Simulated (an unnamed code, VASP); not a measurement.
# Two plane-wave programs on Al8B4P9N3

```
B N Al P
1.0
    -5.10208   -4.80178    0.14298
    -0.07113    4.72993    4.95902
    -4.87197    4.71464   -4.87260
B N Al P
4 3 8 9
Direct
  0.56185 0.04393 0.00564
  0.66416 0.32452 0.36170
  0.51953 0.49755 0.01366
  0.88555 0.40143 0.01335
  0.80762 0.17898 0.93434
  0.66326 0.32992 0.55461
  0.00399 0.00262 0.22701
  0.98924 0.01774 0.00054
  0.80157 0.19351 0.69536
  0.37831 0.19070 0.64581
  0.15028 0.29288 0.31775
  0.81301 0.61959 0.64222
  0.33380 0.67782 0.69034
  0.71895 0.85718 0.31558
  0.15774 0.83962 0.27973
  0.37688 0.18823 0.92642
  0.14621 0.33097 0.59571
  0.52000 0.48469 0.25384
  0.94677 0.46185 0.23917
  0.38320 0.70512 0.96777
  0.81773 0.62164 0.92288
  0.67181 0.84929 0.58939
  0.16071 0.83812 0.56038
  0.52975 0.04111 0.24183
```

Alike in both runs: task relaxation of cell and atoms; functional PBEsol; k mesh 4 × 4 × 3; occupations gaussian, width 0.1 eV; no spin polarisation.

```csv
,VASP,unnamed code
version,VASP 6.6.1,unnamed code
potentials or method,"VASP PAW PBE potentials, release 64 (B, N, Al, P)","scalar-relativistic, plane waves, PAW"
plane-wave cutoff (eV),600,420
valence electrons in the cell,96,96
```

|  | VASP | unnamed code | unnamed code less VASP |
| --- | --- | --- | --- |
| gap on the k mesh at the Fermi level, each at its own relaxed structure (eV) | 0.38 | 0.39 | +0.013 |
| relaxed volume (Å³/atom) | 14.94 | 14.93 | -0.002 |
| relaxed length of the cell vector where the two differ most in proportion (Å) | 8.347 | 8.346 | -0.0010 |

VASP's potentials were made for PBE, not for PBEsol.

Run times:

- unnamed code: 82 s of wall time on 4 threads of an Intel Xeon Platinum 8488C (Sapphire Rapids), started by `dft run input.yaml --threads 4 --pin off --max-ram 9216MiB --backend cpu --events-out ev --progress --plain --runs-dir out`.

Each time is that of a single run on a shared host, so it is rough. The unnamed code's time covers its whole relaxation, of 6 steps. The unnamed code was a development build. These times show the scale of the cost.
